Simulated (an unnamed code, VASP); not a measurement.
Si: VASP beside the unnamed code

```
Si
1.0
    -1.31704    1.46466    1.88190
     1.31704   -1.46466    1.88190
     1.31704    1.46466   -1.88190
Si
1
Direct
  0.00000 0.00000 0.00000
```

Alike in both runs: functional PBE; k mesh 8 × 8 × 8; occupations gaussian, width 0.1 eV; no spin polarisation.

The unnamed code relaxed the structure, and its values are those at the end. VASP's run is a single point on that final structure, the one shown.

```csv
,VASP,unnamed code
version,VASP 6.6.1,unnamed code
potentials or method,"VASP PAW PBE potentials, release 64 (Si)","scalar-relativistic, plane waves, PAW"
plane-wave cutoff (eV),520,420
valence electrons in the cell,4,4
```

|  | VASP | unnamed code | unnamed code less VASP |
| --- | --- | --- | --- |
| gap on the k mesh at the Fermi level (eV) | none | none | - |
| pressure (GPa) | -0.1 | -0.1 | +0.03 |

A gap of «none» marks a metal or a gap that the smearing closes.

The k mesh is coarse, so the values compare programs but aren't converged.

How long it took:

|  | VASP | unnamed code |
| --- | --- | --- |
| wall time | not given | 22 s |
| run on | 1 core | 1 thread |
| processor | Intel Xeon Platinum 8488C (Sapphire Rapids) | Intel Xeon at 2.5 GHz (Skylake/Cascade Lake) |
| launch command | `mpirun -np 1 vasp_std > vasp.out` | `dft run input.yaml --threads 1 --pin off --max-ram 2560MiB --backend cpu --events-out ev --progress --plain --runs-dir out` |

Each run was timed once on a shared host, so it is rough. The unnamed code's time covers its whole relaxation, of 9 steps. The unnamed code was a development build.
